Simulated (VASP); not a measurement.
Runs of VASP 6.6.1 on Ag. The structure is that of space group Fm-3m (No. 225), or close to it. The cells are those of the table. 

```csv
cell,gap on the mesh (eV),pressure (GPa)
"a = 2.998, b = 2.998, c = 3.034 Å, angles 59.6, 59.6, 60.8°, 1 atom",none,(b)
"a = 2.781, b = 2.781, c = 2.745 Å, angles 60.4, 60.4, 59.1°, 1 atom",none,25.6
"a = 2.745 Å, angles 60.0°, 1 atom",none,31.7
"a = 2.818, b = 2.818, c = 2.745 Å, angles 60.9, 60.9, 58.3°, 1 atom",none,20.4
"a = 2.817 Å, angles 60.0°, 1 atom",none,(a)
```

Alike in all rows: task single point; level PBE; potentials or basis VASP PAW PBE potentials, release 64 (Ag); no spin polarisation; k mesh 20 × 20 × 20; cutoff (eV) 520; smearing gaussian 0.15 eV.

**Question.** Fill in the values left out.

**Answer.** (a) 15.4; (b) -5.7.

Caveats: the cell stands under pressure (at least some runs); the cell stands under tension (at least some runs).

A k mesh can miss the band edges, and the runs leave out spin-orbit coupling on Ag.

A gap of «none» marks levels without a gap at the run's occupations.

Cost: 5 timed runs behind this (PBE single point) took 31 s to 2.4 min of wall time each (median 91 s), on one MPI rank of Intel Xeon Platinum 8375C (Ice Lake). Launch command: `mpirun -np 1 vasp_std > vasp.out`. The hosts were shared with other jobs, which can slow a run.
